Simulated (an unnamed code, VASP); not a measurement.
## MoS2: VASP beside the unnamed code

File POSCAR:

```
MoS2
1.0
    3.1842713585      0.0000000000      0.0000000000
   -1.5921356792      2.7576598890      0.0000000000
    0.0000000000      0.0000000000     28.4188140530
Mo S
3 6
Direct
    0.6666666667      0.3333333333      0.0000000000
    0.3333333333      0.6666666667      0.7608796581
    0.3333333333      0.6666666667      0.2285639549
    0.3333333333      0.6666666667      0.0546374042
    0.6666666667      0.3333333333      0.8260779181
    0.6666666667      0.3333333333      0.2831796040
    0.3333333333      0.6666666667      0.9453625958
    0.6666666667      0.3333333333      0.7168203960
    0.6666666667      0.3333333333      0.1739220819
```

Contents of INCAR.step1:

```
SYSTEM = MoS2
  PREC = Accurate
  ENCUT = 520
  ISMEAR = 0
  SIGMA = 0.05
  LREAL = .False.
  LASPH = .True.
  NELM = 80
  NBANDS = 49
  GGA = PE
  ALGO = Normal
  EDIFF = 1E-4
  LWAVE = .True.
  LCHARG = .False.
```

The input INCAR.step2:

```
SYSTEM = MoS2
  PREC = Accurate
  ENCUT = 520
  EDIFF = 1E-7
  ISMEAR = 0
  SIGMA = 0.05
  LREAL = .False.
  LASPH = .True.
  NELM = 80
  ALGO = Normal
  ISIF = 2
  LWAVE = .False.
  LCHARG = .False.
  METAGGA = R2SCAN
  LMIXTAU = .True.
  NBANDS = 49
  ISTART = 1
```

Contents of KPOINTS:

```
regular mesh
0
Gamma
  12 12 1
  0 0 0
```

Input for the unnamed code:

```yaml
crystal:
  lattice:
    - [3.1842713585, 0.0, 0.0]
    - [-1.5921356792, 2.757659889, 0.0]
    - [0.0, 0.0, 28.418814053]
  atoms:
    - { symbol: Mo, position: [0.6666666667, 0.3333333333, 0.0] }
    - { symbol: Mo, position: [0.3333333333, 0.6666666667, 0.7608796581] }
    - { symbol: Mo, position: [0.3333333333, 0.6666666667, 0.2285639549] }
    - { symbol: S, position: [0.3333333333, 0.6666666667, 0.0546374042] }
    - { symbol: S, position: [0.6666666667, 0.3333333333, 0.8260779181] }
    - { symbol: S, position: [0.6666666667, 0.3333333333, 0.283179604] }
    - { symbol: S, position: [0.3333333333, 0.6666666667, 0.9453625958] }
    - { symbol: S, position: [0.6666666667, 0.3333333333, 0.716820396] }
    - { symbol: S, position: [0.6666666667, 0.3333333333, 0.1739220819] }
basis:
  ecutwfc: 500
kpoints:
  mp_grid: { grid: [12, 12, 1] }
hamiltonian:
  xc: r2scan
scf:
  occupations: { method: gaussian, width: 0.05 }
output:
  forces: true
  stress: true
  eigenvalues: true
```

Alike in both runs: task single point; functional r2SCAN; k mesh 12 × 12 × 1; occupations gaussian, width 0.05 eV; no spin polarisation.

|  | VASP | unnamed code |
| --- | --- | --- |
| version | VASP 6.6.1 | unnamed code |
| potentials or method | VASP PAW PBE potentials, release 64 (Mo_sv, S) | scalar-relativistic, plane waves, PAW |
| plane-wave cutoff (eV) | 520 | 500 |
| valence electrons in the cell | 78 | 78 |

|  | VASP | unnamed code | unnamed code less VASP |
| --- | --- | --- | --- |
| gap on the k mesh at the Fermi level (eV) | 0.15 | 0.13 | -0.013 |
| least direct gap on the mesh (eV) | 0.98 | 0.97 | -0.006 |
| rms of the force components (eV/Å) | 2.014 | 2.011 | -0.0032 |

VASP's potentials were made for PBE, not for r2SCAN. Atom by atom the forces differ by 0.004 eV/Å (rms over components).

How long it took:

|  | VASP | unnamed code |
| --- | --- | --- |
| wall time | not given | 26 s |
| run on | 1 core | 2 threads |
| processor | virtual AMD Turin | virtual AMD Turin (Zen 5) |
| launch command | `mpirun -np 1 vasp_std > vasp.out` | `dft run input.yaml --threads 2 --pin off --max-ram 5120MiB --backend cpu --events-out ev --progress --plain --runs-dir out` |

Each time is that of a single run on a host shared with other jobs, which can slow it. A time includes anything else that the run computed. The unnamed code was a development build.
